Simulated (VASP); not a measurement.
# HC32 in VASP: single point with PBEsol

Aim: the single point of HC32 with PBEsol.

Everything below comes from runs of VASP 6.6.1. Logs are shortened: lines on timing, memory, paths and dates and some standing lists are left out, and cuts for length are marked.

## (1) The cell of the first run

The cell holds a slab with vacuum, 33 atoms: a = 9.864 Å, b = 9.864 Å, c = 12.000 Å, α = 90.00°, β = 90.00°, γ = 120.00°.

## (2) Single point, PBEsol, collinear spin

INCAR reads:

```
SYSTEM = HC32
PREC = Accurate
ENCUT = 520
EDIFF = 1E-6
ISMEAR = 0
SIGMA = 0.05
LREAL = Auto
LASPH = .True.
NELM = 150
ALGO = Normal
ISIF = 2
LWAVE = .False.
LCHARG = .False.
ISPIN = 2
MAGMOM = 0 0 0 0 0 0 0 0 0 0.05 0 0 0 0 0 0.05 0 0.05 0 0 0 0 0 0 0 0 0 0 0 0 0 0 0
LORBIT = 11
GGA = PS
NBANDS = 90
NCORE = 4
```

KPOINTS reads:

```
regular mesh
0
Gamma
  2 2 1
  0 0 0
```

POSCAR reads:

```
HC32
1.0
    9.8640000000      0.0000000000      0.0000000000
   -4.9320000000      8.5424750000      0.0000000000
    0.0000000000      0.0000000000     12.0000000000
C H
32 1
Direct
    0.0009332476      0.0002679551      0.0815679167
    0.1665546946      0.0830797866      0.0843820833
    0.0002235207      0.2498973658      0.0777560000
    0.1668222699      0.3336771837      0.0775912500
    0.0004722306      0.5000383378      0.0762105000
    0.1669012379      0.5832523947      0.0753505000
    0.0002234996      0.7499299676      0.0777607500
    0.1668217373      0.8327487057      0.0775909167
    0.2505847094     -0.0008019924      0.0833814167
    0.4149513681      0.0793534661      0.0893620833
    0.2505838665      0.2509907258      0.0833907500
    0.4149510081      0.3352025028      0.0893800000
    0.2501163242      0.5000365819      0.0762163333
    0.4164766030      0.5833309433      0.0775888333
    0.2501155801      0.7496824983      0.0762123333
    0.4164773036      0.8327502275      0.0775840000
    0.4991636050     -0.0008031630      0.0833844167
    0.6670756988      0.0830777965      0.0843829167
    0.5002368249      0.2499189052      0.1172316667
    0.6707998210      0.3352020345      0.0893522500
    0.4991630432      0.4995702065      0.0833917500
    0.6670740885      0.5835997179      0.0843826667
    0.5002560422      0.7499299676      0.0777531667
    0.6664816424      0.8330427657      0.0804890833
    0.7498871004      0.0002669016      0.0815642500
    0.9171100944      0.0836707160      0.0804895000
    0.7509564292      0.2509899063      0.0833794167
    0.9174039613      0.3336761302      0.0775840833
    0.7509557038      0.4995691530      0.0833775000
    0.9174048039      0.5833321139      0.0775886667
    0.7498862857      0.7492212737      0.0815667500
    0.9171093138      0.8330440534      0.0804898333
    0.5002650216      0.2499130521      0.2114320833
```

Potentials or basis: VASP PAW PBE potentials, release 64 (C, H).

Started as:

```bash
> cat potpaw_PBE.64/C/POTCAR potpaw_PBE.64/H/POTCAR > POTCAR
> mpirun -np 4 vasp_std > vasp.out
```

OUTCAR:

```text
SYSTEM = HC32
   PREC = Accurate
   ENCUT = 520
   EDIFF = 1E-6
   ISMEAR = 0
   LREAL = Auto
   LASPH = .True.
   NELM = 150
   ISIF = 2
   ISPIN = 2
   LORBIT = 11
   GGA = PS

 ion  position               nearest neighbor table
   1  0.001  0.000  0.082-   2 1.42  32 1.43  26 1.43
   2  0.167  0.083  0.084-   1 1.42  11 1.43   9 1.43
   3  0.000  0.250  0.078-  26 1.42  28 1.42   4 1.42
   4  0.167  0.334  0.078-  13 1.42   3 1.42  11 1.42
   5  0.000  0.500  0.076-  30 1.42  28 1.42   6 1.42
   6  0.167  0.583  0.075-   5 1.42  15 1.42  13 1.42
[... 10 lines left out ...]
  17  0.499  0.999  0.083-  10 1.41  16 1.42  18 1.43
  18  0.667  0.083  0.084-  25 1.42  17 1.43  27 1.43
  19  0.500  0.250  0.117-  33 1.13  12 1.49  10 1.49  20 1.49
  20  0.671  0.335  0.089-  29 1.41  27 1.41  19 1.49
  21  0.499  0.500  0.083-  12 1.41  14 1.42  22 1.43
  22  0.667  0.584  0.084-  31 1.42  21 1.43  29 1.43
  23  0.500  0.750  0.078-  24 1.42  16 1.42  14 1.42
  24  0.666  0.833  0.080-  23 1.42  25 1.43  31 1.43
  25  0.750  0.000  0.082-  18 1.42  26 1.43  24 1.43
  26  0.917  0.084  0.080-   3 1.42  25 1.43   1 1.43
  27  0.751  0.251  0.083-  20 1.41  28 1.42  18 1.43
  28  0.917  0.334  0.078-   5 1.42   3 1.42  27 1.42
  29  0.751  0.500  0.083-  20 1.41  30 1.42  22 1.43
  30  0.917  0.583  0.078-   5 1.42   7 1.42  29 1.42
  31  0.750  0.749  0.082-  22 1.42  32 1.43  24 1.43
  32  0.917  0.833  0.080-   7 1.42  31 1.43   1 1.43
  33  0.500  0.250  0.211-  19 1.13

  LATTYP: Found a hexagonal cell.
 ALAT       =     9.8640000000
 C/A-ratio  =     1.2165450122

  Lattice vectors:

 A1 = (   9.8640000000,   0.0000000000,   0.0000000000)
 A2 = (  -4.9320000000,   8.5424750000,   0.0000000000)
 A3 = (   0.0000000000,   0.0000000000,  12.0000000000)

Analysis of symmetry for initial positions (statically):
=====================================================================
 Subroutine PRICEL returns:
 Original cell was already a primitive cell.

 Routine SETGRP: Setting up the symmetry group for a
 hexagonal supercell.

 Subroutine GETGRP returns: Found  1 space group operations
 (whereof  1 operations were pure point group operations)
 out of a pool of 24 trial point group operations.

The static configuration has the point symmetry C_1 .

Analysis of symmetry for dynamics (positions and initial velocities):
=====================================================================
[... 204 lines left out ...]
 number of electron     129.0000000 magnetization       0.9999382

 Free energy of the ion-electron system (eV)
  ---------------------------------------------------
  ext. energy  EPLUGINS =         0.00000000
  ---------------------------------------------------
  free energy    TOTEN  =      -310.40382695 eV

  energy without entropy =     -310.40382024  energy(sigma->0) =     -310.40382360

 E-fermi :  -1.6742     XC(G=0):  -3.6077

 val. band max:       -1.8174410252   @ k =   0.5000   0.5000   0.0000
 cond. band min:      -1.5322777583   @ k =   0.5000  -0.0000   0.0000
 fundamental gap:      0.2851632669
 Fermi energy:        -1.6742440556

 spin component 1

 k-point     1 :       0.0000    0.0000    0.0000
  band No.  band energies     occupation
      1     -21.2364      1.00000
      2     -19.7938      1.00000
      3     -19.7933      1.00000
      4     -19.7933      1.00000
      5     -19.7500      1.00000
      6     -19.7452      1.00000
[... 305 lines left out ...]
     75       2.5599      0.00000
     76       2.9765      0.00000
 Fermi energy:        -1.6742440556

 spin component 2

 k-point     1 :       0.0000    0.0000    0.0000
  band No.  band energies     occupation
      1     -21.1976      1.00000
      2     -19.7673      1.00000
      3     -19.7673      1.00000
      4     -19.7311      1.00000
      5     -19.7085      1.00000
      6     -19.7085      1.00000
[... 305 lines left out ...]
     75       2.6350      0.00000
     76       3.0265      0.00000
 [bands above 76 left out]

------------------------ aborting loop because EDIFF is reached ----------------------------------------

  FORCE on cell =-STRESS in cart. coord.  units (eV):
  Direction    XX          YY          ZZ          XY          YZ          ZX
  --------------------------------------------------------------------------------------
  -------------------------------------------------------------------------------------
  Total       -2.4586608     -2.4620785     -0.1261949     -0.0099222      0.0017347      0.0011654
  in kB       -3.8957508     -3.9011662     -0.1999559     -0.0157217      0.0027486      0.0018466
  external PRESSURE =      -2.6656243 kB  Pullay stress =       0.0000000 kB

 VOLUME and BASIS-vectors are now :
 -----------------------------------------------------------------------------
  energy-cutoff  :      520.00
  volume of cell :     1011.16
      direct lattice vectors                 reciprocal lattice vectors
     9.864000000  0.000000000  0.000000000     0.101378751  0.058531046  0.000000000
    -4.932000000  8.542475000  0.000000000     0.000000000  0.117062093  0.000000000
     0.000000000  0.000000000 12.000000000     0.000000000  0.000000000  0.083333333

 POSITION                                       TOTAL-FORCE (eV/Angst)
 -----------------------------------------------------------------------------------
      0.00788      0.00229      0.97882        -0.002051      0.000083      0.001110
      1.23315      0.70971      1.01258         0.003372     -0.000317      0.005136
     -1.23029      2.13474      0.93307         0.002629      0.000852     -0.000161
     -0.00016      2.85043      0.93109        -0.001611     -0.003755     -0.004133
     -2.46153      4.27156      0.91453         0.004149      0.000105     -0.005329
     -1.23029      4.98242      0.90421        -0.002441     -0.000225     -0.000839
[... 25 lines left out ...]
      4.93779      7.11626      0.96588        -0.005787      0.000714      0.000611
      3.70204      2.13488      2.53718        -0.001289      0.000245      0.045438
 -----------------------------------------------------------------------------------
    total drift:                                0.030330     -0.006476     -0.008017

  FREE ENERGIE OF THE ION-ELECTRON SYSTEM (eV)
  ---------------------------------------------------
  free  energy   TOTEN  =      -310.4038269550 eV

  energy  without entropy=     -310.4038202382  energy(sigma->0) =     -310.40382360

 total charge

# of ion       s       p       d       tot
------------------------------------------
    1        0.858   1.780   0.000   2.638
    2        0.856   1.776   0.000   2.632
    3        0.859   1.785   0.000   2.644
    4        0.859   1.784   0.000   2.643
    5        0.859   1.787   0.000   2.646
    6        0.859   1.787   0.000   2.646
[... 25 lines left out ...]
   32        0.857   1.780   0.000   2.636
   33        0.600   0.040   0.000   0.640
--------------------------------------------------
tot         28.031  57.071   0.000  85.102

 magnetization (x)

# of ion       s       p       d       tot
------------------------------------------
    1       -0.002  -0.016   0.000  -0.018
    2        0.003   0.055   0.000   0.058
    3       -0.001  -0.012   0.000  -0.014
    4        0.001   0.016   0.000   0.017
    5       -0.001  -0.011   0.000  -0.012
    6        0.002   0.043   0.000   0.045
[... 25 lines left out ...]
   32        0.003   0.051   0.000   0.054
   33        0.045  -0.000   0.000   0.044
--------------------------------------------------
tot          0.058   0.466   0.000   0.524
```

Wall time 13 min (4 MPI ranks of Oxide Virtual Turin-like, shared host); peak memory 0.53 GiB.

Results:

```
Free energy                                           : -310.4038 eV
Largest force                                         : 0.045 eV/Å
Band gap on the k mesh                                : 0.29 eV
Net moment                                            : 1.00 μB per cell
Site moments                                          : C -0.02, +0.06, -0.01, +0.02, +0.04, +0.08, +0.05 (each value once); H +0.04 μB
Valence electrons inside the program's atomic spheres : C 2.64, 2.63, 2.65, 2.62 (each value once); H 0.64
```

Forces in eV/Å, atoms in the order of the input:
```
C   -0.002  0.000  0.001
C    0.003  0.000  0.005
C    0.003  0.001  0.000
C   -0.002 -0.004 -0.004
C    0.004  0.000 -0.005
C   -0.002  0.000 -0.001
C    0.004 -0.001 -0.001
C   -0.009  0.003 -0.005
C   -0.007  0.000  0.000
C    0.002  0.006 -0.004
C   -0.001 -0.005  0.000
C    0.009 -0.004 -0.005
C    0.000  0.002 -0.010
C    0.002  0.004 -0.004
C    0.003 -0.003 -0.006
C    0.000  0.002 -0.003
C    0.006  0.002  0.000
C    0.000 -0.001  0.004
C    0.002  0.000 -0.017
C   -0.004 -0.003 -0.004
C    0.003  0.004  0.000
C    0.002 -0.002  0.004
C    0.001 -0.001  0.000
C    0.002  0.002  0.001
C    0.001 -0.002  0.005
C   -0.002 -0.004  0.003
C    0.001 -0.005  0.001
C   -0.002  0.000 -0.003
C   -0.002  0.008  0.000
C   -0.007  0.003 -0.003
C    0.000 -0.002  0.004
C   -0.006  0.001  0.001
H   -0.001  0.000  0.045
```

Caveat: there is no dipole correction, which matters where the two faces differ; the PAW data sets were made with another functional, which shifts forces and pressure a little.
